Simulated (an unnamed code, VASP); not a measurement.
InGa3N4 in VASP and in the unnamed code

POSCAR

```
InGa3N4
1.0
    3.2561126234      0.0000000000      0.0000000000
    0.0000000000      6.5533591440      0.0000000000
    0.0000000000      0.0000000000      4.6222760012
Ga N In
3 4 1
Direct
    0.0000000000      0.7598914824     -0.0003058212
    0.5000000000      0.0000000000      0.4971145819
    0.0000000000      0.2401085176     -0.0003058212
    0.5000000000      0.7684737589      0.2356123683
    0.0000000000      0.0000000000      0.7396601746
    0.5000000000      0.2315262411      0.2356123683
    0.0000000000      0.5000000000      0.7940316134
    0.5000000000      0.5000000000      0.4985805360
```

The input INCAR.step1:

```
ALGO     = Normal         # electronic algorithm
EDIFF    = 1E-5           # SCF threshold, eV
ENCUT    = 660            # plane-wave cutoff, eV
GGA      = PE             # functional
GGA_COMPAT= F            
ISMEAR   = 0              # smearing method
LASPH    = T              # aspherical terms in the spheres
LCHARG   = F              # write CHGCAR
LREAL    = F              # projectors in reciprocal space
LWAVE    = T              # write WAVECAR
NBANDS   = 46             # bands
NELM     = 120            # most SCF steps
PREC     = Accurate       # precision mode
SIGMA    = 0.01           # smearing width, eV
```

The input INCAR.step2:

```
ALGO     = Normal         # electronic algorithm
EDIFF    = 1E-6           # SCF threshold, eV
ENCUT    = 660            # plane-wave cutoff, eV
GGA_COMPAT= F            
ISIF     = 2              # what is computed and relaxed
ISMEAR   = 0              # smearing method
ISTART   = 1            
LASPH    = T              # aspherical terms in the spheres
LCHARG   = F              # write CHGCAR
LMIXTAU  = T            
LREAL    = F              # projectors in reciprocal space
LWAVE    = F              # write WAVECAR
METAGGA  = R2SCAN         # meta-GGA
NBANDS   = 46             # bands
NELM     = 120            # most SCF steps
PREC     = Accurate       # precision mode
SIGMA    = 0.01           # smearing width, eV
```

KPOINTS

```
k-points
0
Gamma
  6 4 4
```

Input for the unnamed code:

```yaml
crystal:
  lattice:
    - [3.2561126234, 0.0, 0.0]
    - [0.0, 6.553359144, 0.0]
    - [0.0, 0.0, 4.6222760012]
  atoms:
    - { symbol: Ga, position: [0.0, 0.7598914824, -0.0003058212] }
    - { symbol: "N", position: [0.5, 0.7684737589, 0.2356123683] }
    - { symbol: Ga, position: [0.5, 0.0, 0.4971145819] }
    - { symbol: "N", position: [0.0, 0.0, 0.7396601746] }
    - { symbol: Ga, position: [0.0, 0.2401085176, -0.0003058212] }
    - { symbol: "N", position: [0.5, 0.2315262411, 0.2356123683] }
    - { symbol: In, position: [0.5, 0.5, 0.498580536] }
    - { symbol: "N", position: [0.0, 0.5, 0.7940316134] }
kpoints:
  mp_grid: { grid: [6, 4, 4] }
hamiltonian:
  xc: r2scan
scf:
  occupations: { method: fixed }
  n_extra_bands: 6
output:
  forces: true
  stress: true
  eigenvalues: true
```

Alike in both runs: task single point; functional r2SCAN; k mesh 6 × 4 × 4; no spin polarisation.

|  | VASP | unnamed code |
| --- | --- | --- |
| version | VASP 6.6.1 | unnamed code |
| potentials or method | VASP PAW PBE potentials, release 64 (Ga_d, N, In_d) | plane waves, PAW |
| plane-wave cutoff (eV) | 660 | 500 |
| occupations | gaussian, width 0.01 eV | fixed |
| valence electrons in the cell | 72 | 72 |

|  | VASP | unnamed code | unnamed code less VASP |
| --- | --- | --- | --- |
| gap on the k mesh at the Fermi level (eV) | 1.26 | 1.26 | -0.005 |
| pressure (GPa) | 0.9 | 0.0 | -0.89 |
| rms of the force components (eV/Å) | 0.011 | 0.001 | -0.0105 |

VASP's potentials were made for PBE, not for r2SCAN.

How long it took:

|  | VASP | unnamed code |
| --- | --- | --- |
| wall time | not given | 17 s |
| run on | 1 core | 2 threads |
| processor | virtual AMD Turin | Arm Neoverse V1 |
| launch command | `mpirun -np 1 vasp_std > vasp.out` | `dft run input.yaml --threads 2 --pin off --max-ram 3686MiB --backend cpu --events-out ev --progress --plain --runs-dir out` |

Each run was timed once on a host shared with other jobs, which can slow it. A time includes anything else that the run computed. The unnamed code was a development build.
